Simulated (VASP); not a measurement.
Write the native input for VASP 6.6.1 that does the following.

```
Task                   : single point
Functional             : PBE
Potentials or basis    : VASP PAW PBE potentials, release 64 (Cs_sv, Nb_sv, Cl)
Cutoff                 : 520 eV
k mesh                 : 4 × 4 × 2
Occupations            : gaussian, width 0.1 eV
Spin                   : collinear spin
Starting moments       : [0.0, 1.42, -0.03, -0.03, -0.03, -0.03, 0.27] μB
Dipole correction      : no
Further INCAR settings : ALGO = Normal; EDIFF = 1e-07; NBANDS = 42
```

The structure of CsNbCl5 lies in POSCAR:

```
CsNbCl5
1.0
    4.9139084800      0.0000000000      0.0000000000
    0.0000000000      4.9139084800      0.0000000000
    0.0000000000      0.0000000000      7.8263876100
Cs Nb Cl
1 1 5
Direct
    0.0000000000      0.0000000000      0.0000000000
    0.0000000000      0.0000000000      0.5000000000
    0.0000000000      0.5000000000      0.3035183000
    0.0000000000      0.5000000000      0.6964817000
    0.5000000000      0.0000000000      0.3035183000
    0.5000000000      0.0000000000      0.6964817000
    0.5000000000      0.5000000000      0.0000000000
```

The cell was generated, and may not be a known phase.

These files were run (other wordings do the same):

INCAR

```
PREC = Accurate ; ENCUT = 520
EDIFF = 1E-7 ; ISMEAR = 0
SIGMA = 0.1 ; LREAL = F
LASPH = T ; NELM = 150
ALGO = Normal ; ISIF = 2
LWAVE = F ; LCHARG = T
ISPIN = 2 ; MAGMOM = 0 1.42 -0.03 -0.03 -0.03 -0.03 0.27
LORBIT = 11 ; LMAXMIX = 4
GGA = PE ; LELF = T
LVHAR = T ; NBANDS = 42
```

KPOINTS

```
regular mesh
0
Gamma
  4 4 2
```

Potentials or basis: VASP PAW PBE potentials, release 64 (Cs_sv, Nb_sv, Cl).

Launch:

```console
$ cat potpaw_PBE.64/Cs_sv/POTCAR potpaw_PBE.64/Nb_sv/POTCAR potpaw_PBE.64/Cl/POTCAR > POTCAR
$ mpirun -np 1 vasp_std > vasp.out
```

Results of the run:

| Item | Value |
| --- | --- |
| Pressure | -4.4 GPa |
| Largest force | 1.014 eV/Å |
| Band gap on the k mesh | zero (filled and empty bands overlap) |
| Net moment | 1.00 μB per cell |
| Site moments | Cs +0.00; Nb +1.34; Cl -0.07, -0.32 (each value once) μB |
| Valence electrons inside the program's atomic spheres | Cs 6.59; Nb 10.16; Cl 5.06 |

Caveat: the k points lie up to 0.40 Å⁻¹ apart; spin-orbit coupling is left out, which moves the levels of the heavy elements; forces of over 1 eV/Å act on the atoms, so gaps and moduli don't describe the material at rest.

It took 10 min on 1 thread of Intel Xeon 8481C, on a shared host, peak memory 0.45 GiB.
